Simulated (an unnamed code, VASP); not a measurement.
Two plane-wave programs on ReF4

```
Re F
1.0
     3.95729    0.00000    0.00000
     0.00000    3.95729    0.00000
     0.00000    0.00000    3.95729
Re F
1 4
Direct
  0.00000 0.00000 0.00000
  0.50000 0.00000 0.00000
  0.00000 0.50000 0.00000
  0.00000 0.00000 0.50000
  0.50000 0.50000 0.50000
```

Alike in both runs: task relaxation of cell and atoms; functional PBE; k mesh 10 × 10 × 10; occupations gaussian, width 0.1 eV; collinear spin.

```csv
,VASP,unnamed code
version,VASP 6.6.1,unnamed code
potentials or method,"VASP PAW PBE potentials, release 64 (Re, F)","scalar-relativistic, plane waves, PAW"
plane-wave cutoff (eV),600,420
valence electrons in the cell,35,43
```

```csv
,VASP,unnamed code,unnamed code less VASP
"gap on the k mesh at the Fermi level, each at its own relaxed structure (eV)",none,none,-
net moment per atom (μB),0.39,0.38,-0.017
size of the moment on the site where the two differ most (μB),1.53,0.89,-0.645
relaxed volume (Å³/atom),12.30,12.16,-0.148
relaxed length of the cell vector where the two differ most in proportion (Å),3.948,3.932,-0.0159
```

Site moments also hang on the region over which each program counts them. A gap of «none» marks a metal or a gap that the smearing closes. VASP's potentials hold 35 valence electrons a cell and the unnamed code's 43, so a difference there can come from the potentials and not from the codes.

Neither program's run includes spin-orbit coupling.

How long it took:

|  | VASP | unnamed code |
| --- | --- | --- |
| wall time | not given | 33 s |
| run on | 1 core | 1 thread |
| processor | Intel Xeon 6975P-C (Granite Rapids) | AMD EPYC 9R45 (Zen 5) |
| launch command | `mpirun -np 1 vasp_std > vasp.out` | `dft run input.yaml --threads 1 --pin off --max-ram 2048MiB --backend cpu --events-out ev --progress --plain --runs-dir out` |

Each time is that of a single run on a host shared with other jobs, which can slow it. The unnamed code's time covers its whole relaxation, of 6 steps. The unnamed code was a development build.
